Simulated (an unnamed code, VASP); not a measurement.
## Sr3CuH2 in VASP and in the unnamed code

Contents of INCAR:

```
SYSTEM = Sr3CuH2
  PREC = Accurate
  ENCUT = 520
  EDIFF = 1E-6
  ISMEAR = 0
  SIGMA = 0.1
  LREAL = .False.
  LASPH = .True.
  NELM = 80
  ALGO = Fast
  ISIF = 2
  LWAVE = .False.
  LCHARG = .True.
  GGA = PE
  LELF = .True.
  LVHAR = .True.
  NBANDS = 30
```

The input KPOINTS:

```
Automatic mesh
0
Gamma
  6 6 2
  0 0 0
```

POSCAR

```
Sr3CuH2
1.0
    4.1739083300      0.0000000000      0.0000000000
   -2.0869541700      3.6147106500      0.0000000000
    0.0000000000      0.0000000000      8.2921089300
Sr Cu H
3 1 2
Direct
    0.3333333300      0.6666666700      0.5000000000
    0.6666666700      0.3333333300      0.0000000000
    0.6666666700      0.3333333300      0.5000000000
    0.3333333300      0.6666666700      0.0000000000
    0.0000000000      0.0000000000      0.2450700000
    0.0000000000      0.0000000000      0.7549300000
```

Input for the unnamed code:

```yaml
crystal:
  lattice:
    - [4.17390833, 0.0, 0.0]
    - [-2.08695417, 3.61471065, 0.0]
    - [0.0, 0.0, 8.29210893]
  atoms:
    - { symbol: Sr, position: [0.33333333, 0.66666667, 0.5] }
    - { symbol: Sr, position: [0.66666667, 0.33333333, 0.0] }
    - { symbol: Sr, position: [0.66666667, 0.33333333, 0.5] }
    - { symbol: Cu, position: [0.33333333, 0.66666667, 0.0] }
    - { symbol: H, position: [0.0, 0.0, 0.24507] }
    - { symbol: H, position: [0.0, 0.0, 0.75493] }
basis:
  ecutwfc: 420
kpoints:
  mp_grid: { grid: [6, 6, 2] }
hamiltonian:
  xc: pbe
scf:
  occupations: { method: gaussian, width: 0.1 }
  lower_state_search: "off"
output:
  forces: true
  stress: true
  eigenvalues: true
```

Change from the starting cell: species swapped into the Eu2Ge3Au type (P-6m2, No. 187).

Alike in both runs: task single point; functional PBE; k mesh 6 × 6 × 2; occupations gaussian, width 0.1 eV; no spin polarisation.

|  | VASP | unnamed code |
| --- | --- | --- |
| version | VASP 6.6.1 | unnamed code |
| potentials or method | VASP PAW PBE potentials, release 64 (Sr_sv, Cu, H) | scalar-relativistic, plane waves, PAW |
| plane-wave cutoff (eV) | 520 | 420 |
| valence electrons in the cell | 43 | 51 |

|  | VASP | unnamed code | unnamed code less VASP |
| --- | --- | --- | --- |
| gap on the k mesh at the Fermi level (eV) | none | none | - |
| pressure (GPa) | 18.6 | 17.7 | -0.90 |
| traceless stress, the component that is largest in VASP (GPa) | -25.39 | -24.50 | +0.895 |
| rms of the force components (eV/Å) | 0.102 | 0.105 | +0.0026 |

Atom by atom the forces differ by 0.003 eV/Å (rms over components). A gap of «none» marks a metal or a gap that the smearing closes. VASP's potentials hold 43 valence electrons a cell and the unnamed code's 51, so a difference there can come from the potentials and not from the codes.

The k mesh is coarse, so the values compare programs but aren't converged.

Cost of the runs:

- unnamed code: 5.2 s of wall time on 1 thread of an Arm Neoverse V2, started by `dft run input.yaml --threads 1 --pin off --max-ram 2560MiB --backend cpu --events-out ev --progress --plain --runs-dir out`.

Each run was timed once on a host shared with other jobs, which can slow it. A time includes anything else that the run computed. The unnamed code was a development build. These times show the scale of the cost.
